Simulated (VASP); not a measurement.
# Sn (Fd-3m) in VASP: relaxation of cell and atoms with r2SCAN

Aim: the relaxation of cell and atoms of Sn with r2SCAN.

Program: VASP 6.6.1. These are calculated values, not measurements. Logs are shortened: lines on timing, memory, paths and dates and some standing lists are left out, and cuts for length are marked.

### 1 The cell of the first run

Symmetry: Fd-3m, No. 227, cubic system. Conventional cell: a = 6.568 Å, b = 6.568 Å, c = 6.568 Å, α = 90.00°, β = 90.00°, γ = 90.00°. Within 3.7 Å of Sn (site symmetry -43m) lie 4 Sn at 2.84 Å.

This isn't the form of Sn at room conditions, which is tetragonal (white tin).

### 2 Relaxation of cell and atoms, r2SCAN, target pressure 7 GPa, at which the enthalpy is minimised

File POSCAR:

```
Sn
1.0
    0.0000000000      3.2837945612      3.2837945612
    3.2837945612      0.0000000000      3.2837945612
    3.2837945612      3.2837945612      0.0000000000
Sn
2
Direct
    0.5000000000      0.5000000000      0.5000000000
    0.7500000000      0.7500000000      0.7500000000
```

File INCAR.step1:

```
PREC     = Accurate       # precision mode
ENCUT    = 600            # plane-wave cutoff, eV
ISMEAR   = -1             # smearing method
SIGMA    = 0.1            # smearing width, eV
LREAL    = False          # projectors in reciprocal space
LASPH    = True           # aspherical terms in the spheres
NELM     = 100            # most SCF steps
GGA      = PE             # functional
ALGO     = Normal         # electronic algorithm
EDIFF    = 1E-4           # SCF threshold, eV
LWAVE    = True           # write WAVECAR
LCHARG   = False          # write CHGCAR
```

File INCAR.step2:

```
PREC     = Accurate       # precision mode
ENCUT    = 600            # plane-wave cutoff, eV
EDIFF    = 1E-6           # SCF threshold, eV
ISMEAR   = -1             # smearing method
SIGMA    = 0.1            # smearing width, eV
LREAL    = False          # projectors in reciprocal space
LASPH    = True           # aspherical terms in the spheres
NELM     = 100            # most SCF steps
ALGO     = Normal         # electronic algorithm
ISIF     = 3              # what is computed and relaxed
LWAVE    = False          # write WAVECAR
LCHARG   = False          # write CHGCAR
METAGGA  = R2SCAN         # meta-GGA
LMIXTAU  = True         
IBRION   = 2              # ionic algorithm
NSW      = 100            # ionic steps
EDIFFG   = -0.002         # ionic threshold
PSTRESS  = 70.0         
ISTART   = 1
```

File KPOINTS:

```
regular mesh
0
Gamma
  14 14 14
```

Potentials or basis: VASP PAW PBE potentials, release 64 (Sn_d).

Command:

```sh
$ cat potpaw_PBE.64/Sn_d/POTCAR > POTCAR
$ cp INCAR.step1 INCAR
$ mpirun -np 1 vasp_std > vasp.out
$ cp INCAR.step2 INCAR
$ mpirun -np 1 vasp_std > vasp.out
```

OUTCAR:

```text
PREC = Accurate
   ENCUT = 600
   EDIFF = 1E-6
   ISMEAR = -1
   LREAL = False
   LASPH = True
   NELM = 100
   ISIF = 3
   METAGGA = R2SCAN
   IBRION = 2
   NSW = 100
   EDIFFG = -0.002
   PSTRESS = 70.0
   ISTART = 1

 ion  position               nearest neighbor table
   1  0.500  0.500  0.500-   2 2.84   2 2.84   2 2.84   2 2.84
   2  0.750  0.750  0.750-   1 2.84   1 2.84   1 2.84   1 2.84

  LATTYP: Found a face centered cubic cell.
 ALAT       =     6.5675891224

  Lattice vectors:

 A1 = (   0.0000000000,   3.2837945612,   3.2837945612)
 A2 = (   3.2837945612,   0.0000000000,   3.2837945612)
 A3 = (   3.2837945612,   3.2837945612,   0.0000000000)

Analysis of symmetry for initial positions (statically):
=====================================================================
 Subroutine PRICEL returns:
 Original cell was already a primitive cell.

 Routine SETGRP: Setting up the symmetry group for a
 face centered cubic supercell.

 Subroutine GETGRP returns: Found 48 space group operations
 (whereof 24 operations were pure point group operations)
 out of a pool of 48 trial point group operations.

The static configuration has the point symmetry T_d .
 The point group associated with its full space group is O_h .

Analysis of symmetry for dynamics (positions and initial velocities):
=====================================================================
 Subroutine PRICEL returns:
 Original cell was already a primitive cell.

 Routine SETGRP: Setting up the symmetry group for a
 face centered cubic supercell.

 Subroutine GETGRP returns: Found 48 space group operations
 (whereof 24 operations were pure point group operations)
 out of a pool of 48 trial point group operations.

The dynamic configuration has the point symmetry T_d .
 The point group associated with its full space group is O_h .

 Subroutine INISYM returns: Found 48 space group operations
 (whereof 24 operations are pure point group operations),
 and found     1 'primitive' translations

----------------------------------------------------------------------------------------

                                     Primitive cell

  volume of cell :      70.8203

  direct lattice vectors                    reciprocal lattice vectors
     0.000000000  3.283794561  3.283794561    -0.152262875  0.152262875  0.152262875
     3.283794561  0.000000000  3.283794561     0.152262875 -0.152262875  0.152262875
     3.283794561  3.283794561  0.000000000     0.152262875  0.152262875 -0.152262875

  length of vectors
     4.643986804  4.643986804  4.643986804     0.263727035  0.263727035  0.263727035

  position of ions in fractional coordinates (direct lattice)
     0.500000000  0.500000000  0.500000000
     0.750000000  0.750000000  0.750000000

  ion indices of the primitive-cell ions
   primitive index   ion index
                 1           1
                 2           2

----------------------------------------------------------------------------------------

 KPOINTS: regular mesh

Automatic generation of k-mesh.
 Grid dimensions read from file:
 generate k-points for:   14   14   14

 Generating k-lattice:

  Cartesian coordinates                     Fractional coordinates (reciprocal lattice)
    -0.010875920  0.010875920  0.010875920     0.071428571  0.000000000  0.000000000
     0.010875920 -0.010875920  0.010875920     0.000000000  0.071428571  0.000000000
     0.010875920  0.010875920 -0.010875920     0.000000000  0.000000000  0.071428571

  Length of vectors
     0.018837645  0.018837645  0.018837645

  Shift w.r.t. Gamma in fractional coordinates (k-lattice)
     0.000000000  0.000000000  0.000000000

 Subroutine IBZKPT returns following result:
 ===========================================

 Found    104 irreducible k-points:

 Following reciprocal coordinates:
            Coordinates               Weight
  0.000000  0.000000  0.000000      1.000000
  0.071429  0.000000  0.000000      8.000000
  0.142857  0.000000  0.000000      8.000000
  0.214286  0.000000  0.000000      8.000000
  0.285714  0.000000  0.000000      8.000000
  0.357143  0.000000  0.000000      8.000000
[... 16 lines left out ...]
  0.214286  0.142857  0.000000     24.000000
  0.285714  0.142857  0.000000     24.000000
 [... further k-points ...]
   k-points           NKPTS =    104   k-points in BZ     NKDIM =    104   number of bands    NBANDS=     18
   number of dos      NEDOS =    301   number of ions     NIONS =      2
   total plane-waves  NPLWV =  64000
   dimension x,y,z NGX =    40 NGY =   40 NGZ =   40
   dimension x,y,z NGXF=    80 NGYF=   80 NGZF=   80
   ions per type =               2
   NGX,Y,Z   is equivalent  to a cutoff of  14.32, 14.32, 14.32 a.u.
   NGXF,Y,Z  is equivalent  to a cutoff of  28.64, 28.64, 28.64 a.u.
 SYSTEM =  unknown system
   PREC   = accura    normal or accurate (medium, high low for compatibility)
   ISTART =      1    job   : 0-new  1-cont  2-samecut
   ICHARG =      0    charge: 1-file 2-atom 10-const
   ISPIN  =      1    spin polarized calculation?
   LNONCOLLINEAR =      F non collinear calculations
   LSORBIT =      F    spin-orbit coupling
   LASPH  =      T    aspherical Exc in radial PAW
   ENCUT  =  600.0 eV  44.10 Ry    6.64 a.u.   9.28  9.28  9.28*2*pi/ulx,y,z
   NELM   =    100;   NELMIN=  2; NELMDL=  0     # of ELM steps
   EDIFF  = 0.1E-05   stopping-criterion for ELM
   LREAL  =      F    real-space projection
   EDIFFG = -.2E-02   stopping-criterion for IOM
   NSW    =    100    number of steps for IOM
   IBRION =      2    ionic relax: 0-MD 1-quasi-New 2-CG
   NFREE  =      1    steps in history (QN), initial steepest desc. (CG)
   ISIF   =      3    stress and relaxation
   ISYM   =      2    0-nonsym 1-usesym 2-fastsym
   POTIM  = 0.5000    time-step for ionic-motion
   TEBEG  =    0.0;   TEEND  =   0.0 temperature during run
   PSTRESS=   70.0 pullay stress
   NELECT =      28.0000    total number of electrons
   NUPDOWN=      -1.0000    fix difference up-down
   EMIN   =  10.00;   EMAX   =-10.00  energy-range for DOS
   EFERMI =   0.00;   METHOD = LEGACY
   ISMEAR =    -1;   SIGMA  =   0.10  broadening in eV -4-tet -1-fermi 0-gaus
   EFERMI_NEDOS =   21; number of points for ismear=-14 and -15
   IALGO  =     38    algorithm
   IMIX   =      4    mixing-type and parameters
     AMIX     =   0.40;   BMIX     =  1.00
     AMIX_MAG =   1.60;   BMIX_MAG =  1.00
  volume/ion in A,a.u.               =      35.41       238.96
  Fermi-wavevector in a.u.,A,eV,Ry     =   1.201549  2.270599 19.643007  1.443720
  Thomas-Fermi vector in A             =   2.337355
   LORBIT       =      0    0 simple, 1 ext, 2 COOP (PROOUT), +10 PAW based schemes
   METAGGA = R2SCAN    functional components
   LHFCALC =     F    Hartree Fock is set to
   AEXX    =    0.0000 exact exchange contribution
   IVDW    =     0    specifies the selected vdW correction
   LEPSILON=     F    determine dielectric tensor
   LRPA    =     F    only Hartree local field effects (RPA)
 conjugate gradient relaxation of ions
 non-spin polarized calculation
  energy-cutoff  :      600.00
  volume of cell :       70.82
 maximum number of plane-waves:      2421
 NGX is ok and might be reduce to    40

--------------------------------------- Ionic step        1  -------------------------------------------

 number of electron      27.9999999 magnetization

 Free energy of the ion-electron system (eV)
  ---------------------------------------------------
  ext. energy  EPLUGINS =         0.00000000
  ---------------------------------------------------
  free energy    TOTEN  =       -49.49950802 eV

  energy without entropy =      -49.49634994  energy(sigma->0) =      -49.49792898

------------------------ aborting loop because EDIFF is reached ----------------------------------------

  FORCE on cell =-STRESS in cart. coord.  units (eV):
  Direction    XX          YY          ZZ          XY          YZ          ZX
  --------------------------------------------------------------------------------------
  -------------------------------------------------------------------------------------
  Total       -0.0036078     -0.0036078     -0.0036078      0.0000000      0.0000000     -0.0000000
  in kB       -0.0816192     -0.0816192     -0.0816192      0.0000000      0.0000000     -0.0000000
  external PRESSURE =     -70.0816192 kB  Pullay stress =      70.0000000 kB
[... 63 lines left out ...]
--------------------------------------- Ionic step        3  -------------------------------------------

 number of electron      27.9999995 magnetization

 E-fermi :   6.6760     XC(G=0):  -9.9944

 val. band max:        6.5227384102   @ k =   0.0000   0.0000   0.0000
 cond. band min:       6.7880560225   @ k =   0.0000   0.0000   0.0000
 fundamental gap:      0.2653176122
 Fermi energy:         6.6760189187

 k-point     1 :       0.0000    0.0000    0.0000
  band No.  band energies     occupation
      1     -16.0882      2.00000
      2     -16.0881      2.00000
      3     -16.0881      2.00000
      4     -16.0087      2.00000
      5     -16.0087      2.00000
      6     -15.6064      2.00000
[... 481 lines left out ...]
      5     -15.9116      2.00000
      6     -15.7297      2.00000
[... 10 lines left out ...]
     17      10.9521      0.00000
     18      10.9553      0.00000

 [... further k-points ...]

------------------------ aborting loop because EDIFF is reached ----------------------------------------

  FORCE on cell =-STRESS in cart. coord.  units (eV):
  Direction    XX          YY          ZZ          XY          YZ          ZX
  --------------------------------------------------------------------------------------
  -------------------------------------------------------------------------------------
  Total        2.6681882      2.6681882      2.6681882      0.0000000      0.0000000      0.0000000
  in kB       67.9830907     67.9830907     67.9830907      0.0000000      0.0000000      0.0000000
  external PRESSURE =      -2.0169093 kB  Pullay stress =      70.0000000 kB
[... 177 lines left out ...]
--------------------------------------- Ionic step        8  -------------------------------------------

 number of electron      27.9999996 magnetization

 Free energy of the ion-electron system (eV)
  ---------------------------------------------------
  ext. energy  EPLUGINS =         0.00000000
  ---------------------------------------------------
  free energy    TOTEN  =       -49.34243851 eV

  energy without entropy =      -49.34109123  energy(sigma->0) =      -49.34176487

 E-fermi :   6.7047     XC(G=0): -10.0059

 val. band max:        6.5488546556   @ k =   0.0000   0.0000   0.0000
 cond. band min:       6.8314414195   @ k =   0.0000   0.0000   0.0000
 fundamental gap:      0.2825867639
 Fermi energy:         6.7047453614

 k-point     1 :       0.0000    0.0000    0.0000
  band No.  band energies     occupation
      1     -16.0684      2.00000
      2     -16.0684      2.00000
      3     -16.0684      2.00000
      4     -15.9886      2.00000
      5     -15.9886      2.00000
      6     -15.5839      2.00000
[... 481 lines left out ...]
      5     -15.8909      2.00000
      6     -15.7079      2.00000
[... 10 lines left out ...]
     17      10.9798      0.00000
     18      10.9865      0.00000

 [... further k-points ...]

------------------------ aborting loop because EDIFF is reached ----------------------------------------

  FORCE on cell =-STRESS in cart. coord.  units (eV):
  Direction    XX          YY          ZZ          XY          YZ          ZX
  --------------------------------------------------------------------------------------
  -------------------------------------------------------------------------------------
  Total        2.7449406      2.7449406      2.7449406      0.0000000      0.0000000      0.0000000
  in kB       70.0965951     70.0965951     70.0965951      0.0000000      0.0000000      0.0000000
  external PRESSURE =       0.0965951 kB  Pullay stress =      70.0000000 kB
[... 21 lines left out ...]
  energy  without entropy=      -49.3410912306  energy(sigma->0) =      -49.34176487

  enthalpy is  TOTEN    =       -46.6012804998 eV   P V=        2.7411580152

 reached required accuracy - stopping structural energy minimisation
```

It took 53 min on 1 thread of Oxide Virtual Turin-like, shared host; peak memory 0.32 GiB.

Results:

* Free energy: -49.3424 eV
* Relaxed volume: 31.37 Å³/atom
* Relaxed cell: a = 4.460 Å, b = 4.460 Å, c = 4.460 Å, α = 60.00°, β = 60.00°, γ = 60.00°
* Space group after relaxing (to 0.1 Å): Fd-3m (No. 227)
* Energy change on relaxing (the run minimises the enthalpy): +78.5 meV/atom
* Ionic steps: 8
* Pressure after relaxing: 7.0 GPa

The path:
```tsv
step	energy change (eV)	largest force (eV/Å)	pressure (GPa)	volume (Å³)
1	0.0000	0.0000	-0.01	70.82
2	0.6449	0.0000	17.55	56.10
3	0.1510	0.0000	6.80	62.88
4	0.1575	0.0000	7.01	62.73
5	0.1567	0.0000	6.99	62.75
6	0.1572	0.0000	7.02	62.74
7	0.1569	0.0000	6.97	62.74
8	0.1571	0.0000	7.01	62.74
```

Final structure:
```xyz
2
Lattice="0.0000 3.1538 3.1538 3.1538 0.0000 3.1538 3.1538 3.1538 0.0000" Properties=species:S:1:pos:R:3 pbc="T T T"
Sn    3.1538    3.1538    3.1538
Sn    4.7308    4.7308    4.7308
```

Caveat: the cell is relaxed towards a set pressure, so the run minimises the enthalpy, not the energy; the PAW data sets were made with another functional, which shifts forces and pressure a little; spin-orbit coupling is left out, which moves the levels of the heavy elements.
